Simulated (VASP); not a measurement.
## GaN: single point with LDA

The system is GaN.

```
Ga N
1.0
     4.43986    0.01912   -0.20475
    -0.01912   -4.50804   -0.11238
     0.20475   -0.11238   -4.50100
Ga N
4 4
Cartesian
  0.0694 -2.5838 -2.0665
  2.5417 0.0629 -2.6519
  1.8263 -2.4206 -0.3174
  0.0125 -0.0043 -0.1782
  3.4615 -3.6891 -3.0652
  1.6883 -0.7315 -3.2872
  0.8187 -3.4474 -1.7543
  3.4581 -0.9901 -1.1338
```

This cell differs from its parent crystal: atoms moved at random and the cell strained at random.

```
Program                : VASP 6.6.1
Task                   : single point
Functional             : LDA
Potentials or basis    : VASP PAW LDA potentials, release 64 (Ga_d, N)
Cutoff                 : 520 eV
k mesh                 : 6 × 6 × 6
Occupations            : gaussian, width 0.05 eV
Spin                   : no spin polarisation
Dipole correction      : no
Further INCAR settings : ALGO = Normal; EDIFF = 1e-06; NBANDS = 46
```

```yaml
Pressure: 149.6 GPa
Largest_force: 86.527 eV/Å
Band_gap_on_the_k_mesh: 0.19 eV, indirect (least direct gap 0.38 eV)
```

Forces on the atoms (eV/Å):
```
Ga  -52.518  64.904 -22.721
Ga  -20.914 -15.902  32.060
Ga    3.329   2.518   1.829
Ga    5.825   2.849   6.309
N    42.529  37.914 -19.611
N   -28.622 -25.872 -21.371
N    55.656 -58.650  26.906
N    -5.284  -7.761  -3.402
```

Stress tensor (GPa, compression positive):
```
210.40  31.73  53.47
 31.73 188.87 -26.02
 53.47 -26.02  49.40
```

Levels at points of the mesh, in eV from the valence-band top:
```tsv
k point	band 32	band 33	band 34	band 35	band 36	band 37	band 38	band 39	band 40	band 41
(0.00, 0.00, 0.00)	-2.61	-2.16	-1.82	-0.66	-0.29	0.19	1.68	2.42	2.82	4.20
(0.50, 0.00, 0.00)	-3.15	-2.35	-1.56	-1.04	-0.56	0.87	1.73	3.67	4.13	5.25
(0.00, 0.50, 0.00)	-2.83	-2.39	-2.01	-0.94	-0.15	1.14	2.21	2.92	4.01	4.51
(0.50, 0.50, 0.00)	-2.75	-2.21	-1.47	-0.64	-0.08	1.09	2.60	3.37	4.02	5.28
(0.00, 0.00, 0.50)	-3.07	-2.71	-2.23	-1.47	-0.44	1.68	2.72	2.75	4.06	4.66
(0.50, 0.00, 0.50)	-3.06	-2.15	-1.34	-0.55	-0.05	0.73	2.06	3.52	4.25	5.19
(0.00, 0.50, 0.50)	-3.18	-2.04	-1.17	-0.49	-0.13	0.88	3.06	3.57	4.10	5.04
(0.50, 0.50, 0.50)	-1.99	-1.20	-0.87	-0.47	-0.13	0.83	2.33	3.16	3.75	4.81
```

Run time: 6 min on 1 thread of Intel(R) Xeon(R) Platinum 8259CL CPU @ 2.50GHz (Skylake/Cascade Lake), on a shared host, peak memory 0.41 GiB.

Caveat: the cell differs from its parent crystal (atoms moved at random and the cell strained at random); forces of over 1 eV/Å act on the atoms, so gaps and moduli don't describe the material at rest. A k mesh can miss the band edges.
